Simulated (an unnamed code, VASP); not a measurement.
**Si2W in VASP and in the unnamed code**

The input INCAR:

```
SYSTEM = Si2W
  PREC = Accurate
  ENCUT = 520
  EDIFF = 1E-7
  ISMEAR = 0
  SIGMA = 0.1
  LREAL = .False.
  LASPH = .True.
  NELM = 100
  ALGO = Normal
  ISIF = 2
  LWAVE = .False.
  LCHARG = .False.
  GGA = PS
  NBANDS = 18
```

The input KPOINTS:

```
Automatic mesh
0
Gamma
  18 18 18
  0 0 0
```

Contents of POSCAR:

```
Si2W
1.0
   -1.6221563600      1.6221563600      4.2160364000
    1.6221563600     -1.6221563600      4.2160364000
    1.6221563600      1.6221563600     -4.2160364000
Si W
2 1
Direct
    0.3485424476      0.3485424476      0.0000000000
    0.6514575524      0.6514575524      0.0000000000
    0.0000000000      0.0000000000      0.0000000000
```

Input for the unnamed code:

```yaml
crystal:
  lattice:
    - [-1.62215636, 1.62215636, 4.2160364]
    - [1.62215636, -1.62215636, 4.2160364]
    - [1.62215636, 1.62215636, -4.2160364]
  atoms:
    - { symbol: Si, position: [0.3485424476, 0.3485424476, 0.0] }
    - { symbol: Si, position: [0.6514575524, 0.6514575524, 0.0] }
    - { symbol: W, position: [0.0, 0.0, 0.0] }
basis:
  ecutwfc: 420
kpoints:
  mp_grid: { grid: [18, 18, 18] }
hamiltonian:
  xc: pbesol
scf:
  occupations: { method: gaussian, width: 0.1 }
output:
  forces: true
  stress: true
  eigenvalues: true
  populations: true
```

Alike in both runs: task single point; functional PBEsol; k mesh 18 × 18 × 18; occupations gaussian, width 0.1 eV; no spin polarisation.

|  | VASP | unnamed code |
| --- | --- | --- |
| version | VASP 6.6.1 | unnamed code |
| potentials or method | VASP PAW PBE potentials, release 64 (Si, W_sv) | scalar-relativistic, plane waves, PAW |
| plane-wave cutoff (eV) | 520 | 420 |
| valence electrons in the cell | 22 | 22 |

|  | VASP | unnamed code | unnamed code less VASP |
| --- | --- | --- | --- |
| gap on the k mesh at the Fermi level (eV) | none | none | - |
| pressure (GPa) | -14.6 | -14.8 | -0.23 |
| traceless stress, the component that is largest in VASP (GPa) | -9.34 | -9.26 | +0.085 |
| rms of the force components (eV/Å) | 0.581 | 0.575 | -0.0056 |

VASP's potentials were made for PBE, not for PBEsol. Atom by atom the forces differ by 0.006 eV/Å (rms over components). A gap of «none» marks a metal or a gap that the smearing closes.

Neither program's run includes spin-orbit coupling.
